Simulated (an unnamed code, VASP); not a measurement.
One calculation of Sn, two programs

```
Sn
1.0
    -2.89344    2.89344    1.56230
     2.89344   -2.89344    1.56230
     2.89344    2.89344   -1.56230
Sn
2
Cartesian
  0.0000 2.8934 0.7812
  0.0000 0.0000 0.0000
```

Alike in both runs: functional LDA; k mesh 16 × 16 × 16; occupations gaussian, width 0.05 eV; no spin polarisation.

The unnamed code relaxed the structure, and its values are those at the end. VASP's run is a single point on that final structure, the one shown.

```csv
,VASP,unnamed code
version,VASP 6.6.1,unnamed code
potentials or method,"VASP PAW LDA potentials, release 64 (Sn_d)","scalar-relativistic, plane waves, PAW"
plane-wave cutoff (eV),500,600
valence electrons in the cell,28,28
```

```tsv
	VASP	unnamed code	unnamed code less VASP
pressure (GPa)	0.0	0.0	-0.03
```

LDA's correlation is that of Perdew and Zunger in VASP and of Perdew and Wang (1992) in the unnamed code.
